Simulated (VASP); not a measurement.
# SiO2 (P4_2/mnm) in VASP: a series of runs

Runs on SiO2. Level: PBE. Tasks: single point.

Everything below comes from runs of VASP 6.6.1. Logs are shortened: lines on timing, memory, paths and dates and some standing lists are left out, and cuts for length are marked.

### 1 The cell of the first run

The structure is tetragonal, space group P4_2/mnm (No. 136). Conventional cell: a = 4.482 Å, b = 4.482 Å, c = 2.575 Å, α = 90.00°, β = 90.00°, γ = 90.00°. Si (site symmetry mmm) has 6 O at 1.78 to 1.94 Å within 2.4 Å. O (site symmetry m2m) has 3 Si at 1.78 to 1.94 Å and 11 O at 2.46 to 2.63 Å within 2.7 Å.

### 2 Single point, PBE

File INCAR:

```
  PREC = Accurate
  ENCUT = 600
  EDIFF = 1E-6
  ISMEAR = 0
  SIGMA = 0.1
  LREAL = False
  LASPH = True
  NELM = 120
  ALGO = Normal
  ISIF = 2
  LWAVE = False
  LCHARG = True
  GGA = PE
  LELF = True
  LVHAR = True
  NBANDS = 25
  GGA_COMPAT = False
```

File KPOINTS:

```
Automatic mesh
0
Gamma
  4 4 8
```

File POSCAR:

```
SiO2
1.0
    4.4817725152      0.0000000000      0.0000000000
    0.0000000000      4.4817725152      0.0000000000
    0.0000000000      0.0000000000      2.5746913979
Si O
2 4
Direct
    0.0000000000      0.0000000000      0.0000000000
    0.5000000000      0.5000000000      0.5000000000
    0.6940000000      0.6940000000      0.0000000000
    0.3060000000      0.3060000000      0.0000000000
    0.8060000000      0.1940000000      0.5000000000
    0.1940000000      0.8060000000      0.5000000000
```

Potentials or basis: VASP PAW PBE potentials, release 64 (Si, O).

Run with:

```
cat potpaw_PBE.64/Si/POTCAR potpaw_PBE.64/O/POTCAR > POTCAR
mpirun -np 1 vasp_std > vasp.out
```

OUTCAR:

```text
PREC = Accurate
   ENCUT = 600
   EDIFF = 1E-6
   ISMEAR = 0
   LREAL = False
   LASPH = True
   NELM = 120
   ISIF = 2
   GGA = PE

 ion  position               nearest neighbor table
   1  0.000  0.000  0.000-   5 1.78   6 1.78   5 1.78   6 1.78   3 1.94   4 1.94
   2  0.500  0.500  0.500-   3 1.78   4 1.78   3 1.78   4 1.78   5 1.94   6 1.94
   3  0.694  0.694  0.000-   2 1.78   2 1.78   1 1.94
   4  0.306  0.306  0.000-   2 1.78   2 1.78   1 1.94
   5  0.806  0.194  0.500-   1 1.78   1 1.78   2 1.94
   6  0.194  0.806  0.500-   1 1.78   1 1.78   2 1.94

  LATTYP: Found a simple tetragonal cell.
 ALAT       =     4.4817725152
 C/A-ratio  =     0.5744806077

  Lattice vectors:

 A1 = (   4.4817725152,   0.0000000000,   0.0000000000)
 A2 = (   0.0000000000,   4.4817725152,   0.0000000000)
 A3 = (   0.0000000000,   0.0000000000,   2.5746913979)

Analysis of symmetry for initial positions (statically):
=====================================================================
 Subroutine PRICEL returns:
 Original cell was already a primitive cell.

 Routine SETGRP: Setting up the symmetry group for a
 simple tetragonal supercell.

 Subroutine GETGRP returns: Found 16 space group operations
 (whereof  8 operations were pure point group operations)
 out of a pool of 16 trial point group operations.

The static configuration has the point symmetry D_2h.
 The point group associated with its full space group is D_4h.

Analysis of symmetry for dynamics (positions and initial velocities):
=====================================================================
 Subroutine PRICEL returns:
 Original cell was already a primitive cell.

 Routine SETGRP: Setting up the symmetry group for a
 simple tetragonal supercell.

 Subroutine GETGRP returns: Found 16 space group operations
 (whereof  8 operations were pure point group operations)
 out of a pool of 16 trial point group operations.

The dynamic configuration has the point symmetry D_2h.
 The point group associated with its full space group is D_4h.

 Subroutine INISYM returns: Found 16 space group operations
 (whereof  8 operations are pure point group operations),
 and found     1 'primitive' translations

----------------------------------------------------------------------------------------

                                     Primitive cell

  volume of cell :      51.7160

  direct lattice vectors                    reciprocal lattice vectors
     4.481772515  0.000000000  0.000000000     0.223126006  0.000000000  0.000000000
     0.000000000  4.481772515  0.000000000     0.000000000  0.223126006  0.000000000
     0.000000000  0.000000000  2.574691398     0.000000000  0.000000000  0.388396062

  length of vectors
     4.481772515  4.481772515  2.574691398     0.223126006  0.223126006  0.388396062

  position of ions in fractional coordinates (direct lattice)
     0.000000000  0.000000000  0.000000000
     0.500000000  0.500000000  0.500000000
     0.694000000  0.694000000  0.000000000
     0.306000000  0.306000000  0.000000000
     0.806000000  0.194000000  0.500000000
     0.194000000  0.806000000  0.500000000

  ion indices of the primitive-cell ions
   primitive index   ion index
                 1           1
                 2           2
                 3           3
                 4           4
                 5           5
                 6           6

----------------------------------------------------------------------------------------

 KPOINTS: Automatic mesh

Automatic generation of k-mesh.
 Grid dimensions read from file:
 generate k-points for:    4    4    8

 Generating k-lattice:

  Cartesian coordinates                     Fractional coordinates (reciprocal lattice)
     0.055781501  0.000000000  0.000000000     0.250000000  0.000000000  0.000000000
     0.000000000  0.055781501  0.000000000     0.000000000  0.250000000  0.000000000
     0.000000000  0.000000000  0.048549508     0.000000000  0.000000000  0.125000000

  Length of vectors
     0.055781501  0.055781501  0.048549508

  Shift w.r.t. Gamma in fractional coordinates (k-lattice)
     0.000000000  0.000000000  0.000000000

 Subroutine IBZKPT returns following result:
 ===========================================

 Found     30 irreducible k-points:

 Following reciprocal coordinates:
            Coordinates               Weight
  0.000000  0.000000  0.000000      1.000000
  0.250000  0.000000  0.000000      4.000000
  0.500000  0.000000  0.000000      2.000000
  0.250000  0.250000  0.000000      4.000000
  0.500000  0.250000  0.000000      4.000000
  0.500000  0.500000  0.000000      1.000000
[... 16 lines left out ...]
  0.500000  0.250000  0.375000      8.000000
  0.500000  0.500000  0.375000      2.000000
 [... further k-points ...]
   k-points           NKPTS =     30   k-points in BZ     NKDIM =     30   number of bands    NBANDS=     25
   number of dos      NEDOS =    301   number of ions     NIONS =      6
   total plane-waves  NPLWV =  31104
   dimension x,y,z NGX =    36 NGY =   36 NGZ =   24
   dimension x,y,z NGXF=    72 NGYF=   72 NGZF=   48
   ions per type =               2   4
   NGX,Y,Z   is equivalent  to a cutoff of  13.35, 13.35, 15.50 a.u.
   NGXF,Y,Z  is equivalent  to a cutoff of  26.71, 26.71, 30.99 a.u.
 SYSTEM =  unknown system
   PREC   = accura    normal or accurate (medium, high low for compatibility)
   ISTART =      0    job   : 0-new  1-cont  2-samecut
   ICHARG =      2    charge: 1-file 2-atom 10-const
   ISPIN  =      1    spin polarized calculation?
   LNONCOLLINEAR =      F non collinear calculations
   LSORBIT =      F    spin-orbit coupling
   LASPH  =      T    aspherical Exc in radial PAW
   ENCUT  =  600.0 eV  44.10 Ry    6.64 a.u.   8.95  8.95  5.14*2*pi/ulx,y,z
   NELM   =    120;   NELMIN=  2; NELMDL= -5     # of ELM steps
   EDIFF  = 0.1E-05   stopping-criterion for ELM
   LREAL  =      F    real-space projection
   EDIFFG = 0.1E-04   stopping-criterion for IOM
   NSW    =      0    number of steps for IOM
   IBRION =     -1    ionic relax: 0-MD 1-quasi-New 2-CG
   NFREE  =      0    steps in history (QN), initial steepest desc. (CG)
   ISIF   =      2    stress and relaxation
   ISYM   =      2    0-nonsym 1-usesym 2-fastsym
   POTIM  = 0.5000    time-step for ionic-motion
   TEBEG  =    0.0;   TEEND  =   0.0 temperature during run
   PSTRESS=    0.0 pullay stress
   NELECT =      32.0000    total number of electrons
   NUPDOWN=      -1.0000    fix difference up-down
   EMIN   =  10.00;   EMAX   =-10.00  energy-range for DOS
   EFERMI =   0.00;   METHOD = LEGACY
   ISMEAR =     0;   SIGMA  =   0.10  broadening in eV -4-tet -1-fermi 0-gaus
   EFERMI_NEDOS =   21; number of points for ismear=-14 and -15
   IALGO  =     38    algorithm
   IMIX   =      4    mixing-type and parameters
     AMIX     =   0.40;   BMIX     =  1.00
     AMIX_MAG =   1.60;   BMIX_MAG =  1.00
  volume/ion in A,a.u.               =       8.62        58.17
  Fermi-wavevector in a.u.,A,eV,Ry     =   1.395029  2.636222 26.478377  1.946106
  Thomas-Fermi vector in A             =   2.518521
   LORBIT       =      0    0 simple, 1 ext, 2 COOP (PROOUT), +10 PAW based schemes
   GGA     = PE    functional components
   LHFCALC =     F    Hartree Fock is set to
   AEXX    =    0.0000 exact exchange contribution
   IVDW    =     0    specifies the selected vdW correction
   LEPSILON=     F    determine dielectric tensor
   LRPA    =     F    only Hartree local field effects (RPA)
 non-spin polarized calculation
 Gauss-broadening in eV      SIGMA  =   0.10
  energy-cutoff  :      600.00
  volume of cell :       51.72
 maximum number of plane-waves:      1760
 NGX is ok and might be reduce to    36
   NGX = 17   NGY = 17   NGZ = 11

 number of electron      31.9999990 magnetization

 Free energy of the ion-electron system (eV)
  ---------------------------------------------------
  ext. energy  EPLUGINS =         0.00000000
  ---------------------------------------------------
  free energy    TOTEN  =       -45.74266158 eV

  energy without entropy =      -45.74266158  energy(sigma->0) =      -45.74266158

 E-fermi :   7.0891     XC(G=0): -11.6894

 val. band max:        6.6109233272   @ k =   0.0000   0.0000   0.0000
 cond. band min:      10.6932516147   @ k =   0.0000   0.0000   0.0000
 fundamental gap:      4.0823282875
 Fermi energy:         7.0890912897

 k-point     1 :       0.0000    0.0000    0.0000
  band No.  band energies     occupation
      1     -14.9006      2.00000
      2     -11.9782      2.00000
      3     -11.9782      2.00000
      4     -11.9578      2.00000
      5      -3.6093      2.00000
      6       0.4134      2.00000
[... 17 lines left out ...]
     24      19.1204      0.00000
     25      20.0110      0.00000

 k-point     2 :       0.2500    0.0000    0.0000
  band No.  band energies     occupation
      1     -14.6419      2.00000
      2     -12.9079      2.00000
      3     -11.8578      2.00000
      4     -11.5167      2.00000
      5      -3.2374      2.00000
      6      -0.7576      2.00000
[... 17 lines left out ...]
     24      19.5437      0.00000
     25      20.1333      0.00000

 k-point     3 :       0.5000    0.0000    0.0000
  band No.  band energies     occupation
      1     -13.9178      2.00000
      2     -13.9178      2.00000
      3     -11.5996      2.00000
      4     -11.5996      2.00000
      5      -2.2165      2.00000
      6      -2.2165      2.00000
[... 552 lines left out ...]
 k-point    23 :       0.5000    0.2500    0.3750
  band No.  band energies     occupation
      1     -12.4580      2.00000
      2     -12.4580      2.00000
      3     -11.1956      2.00000
      4     -11.1956      2.00000
      5      -2.2692      2.00000
      6      -2.2692      2.00000
[... 17 lines left out ...]
     24      19.7622      0.00000
     25      20.8605      0.00000

 k-point    24 :       0.5000    0.5000    0.3750
  band No.  band energies     occupation
      1     -12.3752      2.00000
      2     -12.3752      2.00000
      3     -11.2815      2.00000
      4     -11.2815      2.00000
      5      -2.5887      2.00000
      6      -2.5887      2.00000
[... 17 lines left out ...]
     24      20.2535      0.00000
     25      20.8118      0.00000

 [... further k-points ...]

------------------------ aborting loop because EDIFF is reached ----------------------------------------

  FORCE on cell =-STRESS in cart. coord.  units (eV):
  Direction    XX          YY          ZZ          XY          YZ          ZX
  --------------------------------------------------------------------------------------
  -------------------------------------------------------------------------------------
  Total       -8.3548144     -8.3548144      4.6269629     -0.0000000      0.0000000      0.0000000
  in kB     -258.8347549   -258.8347549    143.3447520     -0.0000000      0.0000000      0.0000000
  external PRESSURE =    -124.7749192 kB  Pullay stress =       0.0000000 kB

 VOLUME and BASIS-vectors are now :
 -----------------------------------------------------------------------------
  energy-cutoff  :      600.00
  volume of cell :       51.72
      direct lattice vectors                 reciprocal lattice vectors
     4.481772515  0.000000000  0.000000000     0.223126006  0.000000000  0.000000000
     0.000000000  4.481772515  0.000000000     0.000000000  0.223126006  0.000000000
     0.000000000  0.000000000  2.574691398     0.000000000  0.000000000  0.388396062

 POSITION                                       TOTAL-FORCE (eV/Angst)
 -----------------------------------------------------------------------------------
      0.00000      0.00000      0.00000         0.000000      0.000000      0.000000
      2.24089      2.24089      1.28735         0.000000      0.000000      0.000000
      3.11035      3.11035      0.00000        -1.070390     -1.070390      0.000000
      1.37142      1.37142      0.00000         1.070390      1.070390      0.000000
      3.61231      0.86946      1.28735         1.070390     -1.070390      0.000000
      0.86946      3.61231      1.28735        -1.070390      1.070390      0.000000
 -----------------------------------------------------------------------------------
    total drift:                               -0.000000      0.000000      0.000000

  FREE ENERGIE OF THE ION-ELECTRON SYSTEM (eV)
  ---------------------------------------------------
  free  energy   TOTEN  =       -45.7426615807 eV

  energy  without entropy=      -45.7426615807  energy(sigma->0) =      -45.74266158
```

Run time: 28 s. Hardware: 1 thread of Intel Xeon (Emerald Rapids), shared host; peak memory 0.19 GiB.

Results:

```yaml
Free_energy: -45.7427 eV
Pressure: -12.5 GPa
Largest_force: 1.514 eV/Å
Band_gap_on_the_k_mesh: 4.08 eV
```

Forces on the atoms (eV/Å):
```
Si   0.000  0.000  0.000
Si   0.000  0.000  0.000
O   -1.070 -1.070  0.000
O    1.070  1.070  0.000
O    1.070 -1.070  0.000
O   -1.070  1.070  0.000
```

Caveat: the stress differs along the axes, from -26 to 14 GPa; forces of over 1 eV/Å act on the atoms, so gaps and moduli don't describe the material at rest.

### 3 Single point, PBE

This run uses another cell than the first one, of 8.78 Å³/atom.

File INCAR:

```
SYSTEM = SiO2
ALGO = Normal
EDIFF = 1E-6
ENCUT = 600
GGA = PE
GGA_COMPAT = .False.
ISIF = 2
ISMEAR = 0
LASPH = .True.
LCHARG = .False.
LREAL = .False.
LWAVE = .False.
NBANDS = 25
NELM = 120
PREC = Accurate
SIGMA = 0.02
```

File KPOINTS:

```
k-points
0
Gamma
  6 6 8
  0 0 0
```

File POSCAR:

```
SiO2
1.0
    4.4817725152      0.0000000000      0.0000000000
    0.0000000000      4.4817725152      0.0000000000
    0.0000000000      0.0000000000      2.6235842774
Si O
2 4
Direct
    0.0000000000      0.0000000000      0.0000000000
    0.5000000000      0.5000000000      0.5000000000
    0.6842034546      0.6842034546      0.0000000000
    0.3157965454      0.3157965454      0.0000000000
    0.8157965454      0.1842034546      0.5000000000
    0.1842034546      0.8157965454      0.5000000000
```

Potentials or basis: VASP PAW PBE potentials, release 64 (Si, O).

Run with:

```
cat potpaw_PBE.64/Si/POTCAR potpaw_PBE.64/O/POTCAR > POTCAR
mpirun -np 1 vasp_std > vasp.out
```

Run time: 46 s. Hardware: 1 thread of Intel Xeon (Emerald Rapids), shared host; peak memory 0.21 GiB.

Results (log left out):

| Item | Value |
| --- | --- |
| Free energy | -45.9812 eV |
| Pressure | -10.7 GPa |
| Largest force | 0.042 eV/Å |
| Band gap on the k mesh | 4.42 eV |

Forces on the atoms (eV/Å):
```
Si   0.000  0.000  0.000
Si   0.000  0.000  0.000
O    0.030  0.030  0.000
O   -0.030 -0.030  0.000
O   -0.030  0.030  0.000
O    0.030 -0.030  0.000
```

Stress tensor (GPa, compression positive):
```
-16.30   0.00   0.00
  0.00 -16.30   0.00
  0.00   0.00   0.62
```

Levels at points of the mesh, in eV from the valence-band top:
```csv
k point,band 14,band 15,band 16,band 17,band 18,band 19
"(0.00, 0.00, 0.00)",-0.69,-0.69,0.00,4.42,7.31,8.81
"(0.50, 0.00, 0.00)",-2.13,-1.08,-1.08,6.88,6.88,9.55
"(0.50, 0.50, 0.00)",-1.92,-1.74,-1.74,6.65,6.65,9.92
"(0.00, 0.00, 0.50)",-2.23,-2.00,-2.00,7.88,7.88,10.05
"(0.50, 0.00, 0.50)",-1.99,-1.27,-1.27,7.94,7.94,8.12
"(0.50, 0.50, 0.50)",-1.78,-1.08,-1.08,6.53,6.53,9.33
```

Caveat: the stress differs along the axes, from -16 to 1 GPa.

(Part 1 of 2 ends here.)
